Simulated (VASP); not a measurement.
# Ag (P6_3/mmc) in VASP: further runs

Ag is run at these levels: PBE; tasks: relaxation of cell and atoms.

All numbers are computed with VASP 6.6.1; they aren't measurements. Logs are shortened: lines on timing, memory, paths and dates and some standing lists are left out, and cuts for length are marked.

### Step 1. The cell of the first run

It takes space group P6_3/mmc (No. 194, hexagonal). The conventional cell has a = 2.450 Å, b = 2.450 Å, c = 4.017 Å, α = 90.00°, β = 90.00°, γ = 120.00°. Within 3.2 Å of Ag (site symmetry -6m2) lie 12 Ag at 2.45 to 2.46 Å.

This isn't the form of Ag at room conditions, which is fcc.

### Step 2. Relaxation of cell and atoms, PBE, target pressure 220 GPa, at which the enthalpy is minimised

The input, INCAR:

```
PREC = Accurate ; ENCUT = 600
EDIFF = 1E-6 ; ISMEAR = -1
SIGMA = 0.1 ; LREAL = False
LASPH = True ; NELM = 60
ALGO = Normal ; ISIF = 3
LWAVE = False ; LCHARG = False
GGA = PE ; IBRION = 2
NSW = 32 ; EDIFFG = -0.005
PSTRESS = 2200.0
```

The input, KPOINTS:

```
Automatic mesh
0
Gamma
  18 18 10
```

The input, POSCAR:

```
Ag
1.0
    2.4504466473      0.0000000000      0.0000000000
   -1.2252233236      2.1221490472      0.0000000000
    0.0000000000      0.0000000000      4.0170614583
Ag
2
Direct
    0.3333333333      0.6666666667      0.2500000000
    0.6666666667      0.3333333333      0.7500000000
```

Potentials or basis: VASP PAW PBE potentials, release 64 (Ag).

Started as:

```console
$ cat potpaw_PBE.64/Ag/POTCAR > POTCAR
$ mpirun -np 1 vasp_std > vasp.out
```

OUTCAR:

```text
PREC = Accurate
   ENCUT = 600
   EDIFF = 1E-6
   ISMEAR = -1
   LREAL = False
   LASPH = True
   NELM = 60
   ISIF = 3
   GGA = PE
   IBRION = 2
   NSW = 32
   EDIFFG = -0.005
   PSTRESS = 2200.0

 ion  position               nearest neighbor table
   1  0.333  0.667  0.250-   2 2.46   2 2.46   2 2.46   2 2.46   2 2.46   2 2.46   2 3.47   2 3.47
                             2 3.47   2 3.47   2 3.47   2 3.47
   2  0.667  0.333  0.750-   1 2.46   1 2.46   1 2.46   1 2.46   1 2.46   1 2.46   1 3.47   1 3.47
                             1 3.47   1 3.47   1 3.47   1 3.47

  LATTYP: Found a hexagonal cell.
 ALAT       =     2.4504466473
 C/A-ratio  =     1.6393180658

  Lattice vectors:

 A1 = (   2.4504466473,   0.0000000000,   0.0000000000)
 A2 = (  -1.2252233236,   2.1221490472,   0.0000000000)
 A3 = (   0.0000000000,   0.0000000000,   4.0170614583)

Analysis of symmetry for initial positions (statically):
=====================================================================
 Subroutine PRICEL returns:
 Original cell was already a primitive cell.

 Routine SETGRP: Setting up the symmetry group for a
 hexagonal supercell.

 Subroutine GETGRP returns: Found 24 space group operations
 (whereof 12 operations were pure point group operations)
 out of a pool of 24 trial point group operations.

The static configuration has the point symmetry D_3d.
 The point group associated with its full space group is D_6h.

Analysis of symmetry for dynamics (positions and initial velocities):
=====================================================================
 Subroutine PRICEL returns:
 Original cell was already a primitive cell.

 Routine SETGRP: Setting up the symmetry group for a
 hexagonal supercell.

 Subroutine GETGRP returns: Found 24 space group operations
 (whereof 12 operations were pure point group operations)
 out of a pool of 24 trial point group operations.

The dynamic configuration has the point symmetry D_3d.
 The point group associated with its full space group is D_6h.

 Subroutine INISYM returns: Found 24 space group operations
 (whereof 12 operations are pure point group operations),
 and found     1 'primitive' translations

----------------------------------------------------------------------------------------

                                     Primitive cell

  volume of cell :      20.8896

  direct lattice vectors                    reciprocal lattice vectors
     2.450446647  0.000000000  0.000000000     0.408088869  0.235610218  0.000000000
    -1.225223324  2.122149047  0.000000000     0.000000000  0.471220436  0.000000000
     0.000000000  0.000000000  4.017061458     0.000000000  0.000000000  0.248938188

  length of vectors
     2.450446647  2.450446647  4.017061458     0.471220436  0.471220436  0.248938188

  position of ions in fractional coordinates (direct lattice)
     0.333333333  0.666666667  0.250000000
     0.666666667  0.333333333  0.750000000

  ion indices of the primitive-cell ions
   primitive index   ion index
                 1           1
                 2           2

----------------------------------------------------------------------------------------

 KPOINTS: Automatic mesh

Automatic generation of k-mesh.
 Grid dimensions read from file:
 generate k-points for:   18   18   10

 Generating k-lattice:

  Cartesian coordinates                     Fractional coordinates (reciprocal lattice)
     0.022671604  0.013089457  0.000000000     0.055555556 -0.000000000  0.000000000
     0.000000000  0.026178913  0.000000000     0.000000000  0.055555556  0.000000000
     0.000000000  0.000000000  0.024893819     0.000000000  0.000000000  0.100000000

  Length of vectors
     0.026178913  0.026178913  0.024893819

  Shift w.r.t. Gamma in fractional coordinates (k-lattice)
     0.000000000  0.000000000  0.000000000

 Subroutine IBZKPT returns following result:
 ===========================================

 Found    222 irreducible k-points:

 Following reciprocal coordinates:
            Coordinates               Weight
  0.000000  0.000000  0.000000      1.000000
  0.055556 -0.000000  0.000000      6.000000
  0.111111 -0.000000  0.000000      6.000000
  0.166667  0.000000  0.000000      6.000000
  0.222222  0.000000  0.000000      6.000000
  0.277778  0.000000  0.000000      6.000000
[... 16 lines left out ...]
  0.333333  0.111111  0.000000     12.000000
  0.388889  0.111111  0.000000     12.000000
 [... further k-points ...]
   k-points           NKPTS =    222   k-points in BZ     NKDIM =    222   number of bands    NBANDS=     15
   number of dos      NEDOS =    301   number of ions     NIONS =      2
   total plane-waves  NPLWV =  12800
   dimension x,y,z NGX =    20 NGY =   20 NGZ =   32
   dimension x,y,z NGXF=    40 NGYF=   40 NGZF=   64
   ions per type =               2
   NGX,Y,Z   is equivalent  to a cutoff of  13.57, 13.57, 13.24 a.u.
   NGXF,Y,Z  is equivalent  to a cutoff of  27.14, 27.14, 26.49 a.u.
 SYSTEM =  unknown system
   PREC   = accura    normal or accurate (medium, high low for compatibility)
   ISTART =      0    job   : 0-new  1-cont  2-samecut
   ICHARG =      2    charge: 1-file 2-atom 10-const
   ISPIN  =      1    spin polarized calculation?
   LNONCOLLINEAR =      F non collinear calculations
   LSORBIT =      F    spin-orbit coupling
   LASPH  =      T    aspherical Exc in radial PAW
   ENCUT  =  600.0 eV  44.10 Ry    6.64 a.u.   4.89  4.89  8.02*2*pi/ulx,y,z
   NELM   =     60;   NELMIN=  2; NELMDL= -5     # of ELM steps
   EDIFF  = 0.1E-05   stopping-criterion for ELM
   LREAL  =      F    real-space projection
   EDIFFG = -.5E-02   stopping-criterion for IOM
   NSW    =     32    number of steps for IOM
   IBRION =      2    ionic relax: 0-MD 1-quasi-New 2-CG
   NFREE  =      1    steps in history (QN), initial steepest desc. (CG)
   ISIF   =      3    stress and relaxation
   ISYM   =      2    0-nonsym 1-usesym 2-fastsym
   POTIM  = 0.5000    time-step for ionic-motion
   TEBEG  =    0.0;   TEEND  =   0.0 temperature during run
   PSTRESS= 2200.0 pullay stress
   NELECT =      22.0000    total number of electrons
   NUPDOWN=      -1.0000    fix difference up-down
   EMIN   =  10.00;   EMAX   =-10.00  energy-range for DOS
   EFERMI =   0.00;   METHOD = LEGACY
   ISMEAR =    -1;   SIGMA  =   0.10  broadening in eV -4-tet -1-fermi 0-gaus
   EFERMI_NEDOS =   21; number of points for ismear=-14 and -15
   IALGO  =     38    algorithm
   IMIX   =      4    mixing-type and parameters
     AMIX     =   0.40;   BMIX     =  1.00
     AMIX_MAG =   1.60;   BMIX_MAG =  1.00
  volume/ion in A,a.u.               =      10.44        70.48
  Fermi-wavevector in a.u.,A,eV,Ry     =   1.665607  3.147541 37.745915  2.774246
  Thomas-Fermi vector in A             =   2.751948
   LORBIT       =      0    0 simple, 1 ext, 2 COOP (PROOUT), +10 PAW based schemes
   GGA     = PE    functional components
   LHFCALC =     F    Hartree Fock is set to
   AEXX    =    0.0000 exact exchange contribution
   IVDW    =     0    specifies the selected vdW correction
   LEPSILON=     F    determine dielectric tensor
   LRPA    =     F    only Hartree local field effects (RPA)
 conjugate gradient relaxation of ions
 non-spin polarized calculation
  energy-cutoff  :      600.00
  volume of cell :       20.89
 maximum number of plane-waves:       717
 NGX is ok and might be reduce to    20

--------------------------------------- Ionic step        1  -------------------------------------------

 number of electron      21.9999997 magnetization

 Free energy of the ion-electron system (eV)
  ---------------------------------------------------
  ext. energy  EPLUGINS =         0.00000000
  ---------------------------------------------------
  free energy    TOTEN  =         0.28678855 eV

  energy without entropy =        0.30410997  energy(sigma->0) =        0.29544926

------------------------ aborting loop because EDIFF is reached ----------------------------------------

  FORCE on cell =-STRESS in cart. coord.  units (eV):
  Direction    XX          YY          ZZ          XY          YZ          ZX
  --------------------------------------------------------------------------------------
  -------------------------------------------------------------------------------------
  Total       28.5510475     28.5510475     28.5747780      0.0000000     -0.0000000      0.0000000
  in kB     2189.7927777   2189.7927777   2191.6128454      0.0000001     -0.0000000      0.0000000
  external PRESSURE =      -9.6005331 kB  Pullay stress =    2200.0000000 kB
[... 251 lines left out ...]
  enthalpy is  TOTEN    =        28.9708566575 eV   P V=       28.6571568809

--------------------------------------- Ionic step        8  -------------------------------------------

 number of electron      21.9999997 magnetization

 Free energy of the ion-electron system (eV)
  ---------------------------------------------------
  ext. energy  EPLUGINS =         0.00000000
  ---------------------------------------------------
  free energy    TOTEN  =         0.31380414 eV

  energy without entropy =        0.33113113  energy(sigma->0) =        0.32246763

 E-fermi :  17.9065     XC(G=0): -15.3976

 val. band max:       17.8933289454   @ k =   0.3333   0.1667   0.2000
 cond. band min:      17.9296042911   @ k =   0.5000  -0.0000   0.5000
 fundamental gap:      0.0362753457
 Fermi energy:        17.9064555583

 k-point     1 :       0.0000    0.0000    0.0000
  band No.  band energies     occupation
      1       5.3809      2.00000
      2       6.7447      2.00000
      3       9.9902      2.00000
      4      10.1960      2.00000
      5      10.1960      2.00000
      6      10.7762      2.00000
      7      10.7762      2.00000
      8      11.6204      2.00000
      9      11.6204      2.00000
     10      13.9135      2.00000
     11      13.9135      2.00000
     12      15.6041      2.00000
     13      24.8837      0.00000
     14      33.4367      0.00000
     15      35.8366      0.00000
[... 397 lines left out ...]
 k-point    24 :       0.3889    0.1111    0.0000
  band No.  band energies     occupation
      1       7.0338      2.00000
      2       7.3923      2.00000
      3       7.9164      2.00000
      4       9.9126      2.00000
      5      10.6269      2.00000
      6      11.0158      2.00000
      7      11.1448      2.00000
      8      13.8906      2.00000
      9      14.2502      2.00000
     10      14.2924      2.00000
     11      17.7221      1.72662
     12      22.4366      0.00000
     13      27.3762      0.00000
     14      27.5878      0.00000
     15      29.3786      0.00000

 [... further k-points ...]

------------------------ aborting loop because EDIFF is reached ----------------------------------------

  FORCE on cell =-STRESS in cart. coord.  units (eV):
  Direction    XX          YY          ZZ          XY          YZ          ZX
  --------------------------------------------------------------------------------------
  -------------------------------------------------------------------------------------
  Total       28.6574294     28.6574294     28.6550004      0.0000000      0.0000000      0.0000000
  in kB     2200.0290301   2200.0290302   2199.8425549      0.0000001      0.0000000      0.0000000
  external PRESSURE =      -0.0331283 kB  Pullay stress =    2200.0000000 kB
[... 17 lines left out ...]
  FREE ENERGIE OF THE ION-ELECTRON SYSTEM (eV)
  ---------------------------------------------------
  free  energy   TOTEN  =         0.3138041381 eV

  energy  without entropy=        0.3311311279  energy(sigma->0) =        0.32246763

  enthalpy is  TOTEN    =        28.9708553802 eV   P V=       28.6570512421

 reached required accuracy - stopping structural energy minimisation
```

Run time: 2.4 min. Hardware: 1 thread of Oxide Virtual Turin-like, shared host; peak memory 0.17 GiB.

Results:

* Free energy: 0.3138 eV
* Relaxed volume: 10.43 Å³/atom
* Relaxed cell: a = 2.449 Å, b = 2.449 Å, c = 4.016 Å, α = 90.00°, β = 90.00°, γ = 120.00°
* Space group after relaxing (to 0.1 Å): P6_3/mmc (No. 194)
* Energy change on relaxing (the run minimises the enthalpy): +13.5 meV/atom
* Ionic steps: 8
* Pressure after relaxing: 220.0 GPa
* Band gap on the k mesh: zero (bands 11 and 12 overlap by 10.52 eV)

The path:
| step | energy change (eV) | largest force (eV/Å) | pressure (GPa) | volume (Å³) |
| --- | --- | --- | --- | --- |
| 1 | 0.0000 | 0.0000 | 219.04 | 20.89 |
| 2 | 0.2633 | 0.0000 | 228.36 | 20.70 |
| 3 | 0.0277 | 0.0000 | 220.09 | 20.87 |
| 4 | 0.0255 | 0.0000 | 219.93 | 20.87 |
| 5 | 0.0266 | 0.0000 | 219.96 | 20.87 |
| 6 | 0.0271 | 0.0000 | 219.99 | 20.87 |
| 7 | 0.0269 | 0.0000 | 220.00 | 20.87 |
| 8 | 0.0270 | 0.0000 | 220.00 | 20.87 |

Final structure:
```
CELL_PARAMETERS angstrom
2.44946 0.00000 0.00000
-1.22473 2.12130 0.00000
0.00000 0.00000 4.01649
ATOMIC_POSITIONS crystal
Ag 0.33333 0.66667 0.25000
Ag 0.66667 0.33333 0.75000
```

Caveat: the cell is relaxed towards a set pressure, so the run minimises the enthalpy, not the energy.

(Part 1 of 2 ends here.)

The gap in the log of VASP goes by the Fermi energy; the results here count the filled bands.